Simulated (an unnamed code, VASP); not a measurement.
# One calculation of C, two programs

```
C
1.0
     2.45625    0.00000    0.00000
     0.00000    4.25292    0.00000
    -0.14231    0.00000    7.11555
C
8
Direct
  0.50001 0.41665 0.75007
  0.49999 0.91665 0.24993
  0.49999 0.58335 0.24993
  0.50001 0.08335 0.75007
  0.00001 0.91665 0.75007
  0.99999 0.41665 0.24993
  0.99999 0.08335 0.24993
  0.00001 0.58335 0.75007
```

Change from the starting cell: shear of c along a, cell held, atoms relaxed: -2.0 %.

Alike in both runs: functional r2SCAN; k mesh 14 × 8 × 6; occupations gaussian, width 0.1 eV; no spin polarisation.

The unnamed code relaxed the structure, and its values are those at the end. VASP's run is a single point on that final structure, the one shown.

|  | VASP | unnamed code |
| --- | --- | --- |
| version | VASP 6.6.1 | unnamed code |
| potentials or method | VASP PAW PBE potentials, release 64 (C) | scalar-relativistic, plane waves, PAW |
| plane-wave cutoff (eV) | 520 | 500 |
| valence electrons in the cell | 32 | 32 |

The unnamed code gave:

```
gap on the k mesh at the Fermi level (eV) : none
pressure (GPa)                            : 0.0
```

Problem. What did VASP give for the same quantities?

Solution. gap on the k mesh at the Fermi level (eV): none; pressure (GPa): 0.7.

VASP's potentials were made for PBE, not for r2SCAN. A gap of «none» marks a metal or a gap that the smearing closes. The unnamed code's warnings: stress scf threshold loose.

Cost of the runs:

|  | unnamed code | VASP |
| --- | --- | --- |
| wall time | 91 s | not given |
| run on | 1 thread | 1 core |
| processor | Intel Xeon Platinum 8375C (Ice Lake) | Intel Xeon 8259CL |
| launch command | `dft run input.yaml --threads 1 --pin off --max-ram 2560MiB --backend cpu --events-out ev --progress --plain --runs-dir out` | `mpirun -np 1 vasp_std > vasp.out` |

Each time is that of a single run on a host shared with other jobs, which can slow it. The unnamed code's time covers its whole relaxation, of 2 steps. The unnamed code was a development build.
